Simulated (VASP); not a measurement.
Input of a VASP 6.6.1 run:

Contents of POSCAR:

```
Si
1.0
    3.8106171527      0.0000000106      0.0003728458
   -1.9053085672      3.3000912636     -0.0003728458
    1.9056199010     -1.1002101628      3.1573977915
Si
2
Direct
   -0.0006569055      0.0006569055      0.0019694769
    0.7506569055      0.2493430945      0.7480305231
```

File INCAR.step1:

```
SYSTEM = Si
PREC = Accurate ; ENCUT = 520
ISMEAR = 0 ; SIGMA = 0.02
LREAL = .FALSE. ; LASPH = .TRUE.
NELM = 60 ; NBANDS = 11
ISYM = 0 ; GGA = PE
ALGO = Normal ; EDIFF = 1E-4
LWAVE = .TRUE. ; LCHARG = .FALSE.
```

INCAR.step2

```
SYSTEM = Si
PREC = Accurate ; ENCUT = 520
EDIFF = 1E-6 ; ISMEAR = 0
SIGMA = 0.02 ; LREAL = .FALSE.
LASPH = .TRUE. ; NELM = 60
ALGO = Normal ; ISIF = 2
LWAVE = .FALSE. ; LCHARG = .FALSE.
METAGGA = R2SCAN ; LMIXTAU = .TRUE.
NBANDS = 11 ; ISYM = 0
ISTART = 1
```

File KPOINTS:

```
regular mesh
0
G
  9 9 8
  0 0 0
```

Potentials or basis: VASP PAW PBE potentials, release 64 (Si).

The run is started by

```sh
$ cat potpaw_PBE.64/Si/POTCAR > POTCAR
$ cp INCAR.step1 INCAR
$ mpirun -np 1 vasp_std > vasp.out
$ cp INCAR.step2 INCAR
$ mpirun -np 1 vasp_std > vasp.out
```

What does it give for the largest force?

0.010 eV/Å.

Estimate the pressure.

1.4 GPa.

Stress tensor (GPa, compression positive):
```
 2.15  0.01  0.01
 0.01  2.16  0.00
 0.01  0.00 -0.25
```

Caveat: the PAW data sets were made with another functional, which shifts forces and pressure a little.

Timing: the r2SCAN single point behind this (2 atoms in its input) needed 4.1 min of wall time on one MPI rank of Intel Xeon Platinum 8488C (Sapphire Rapids). The host was shared with other jobs.
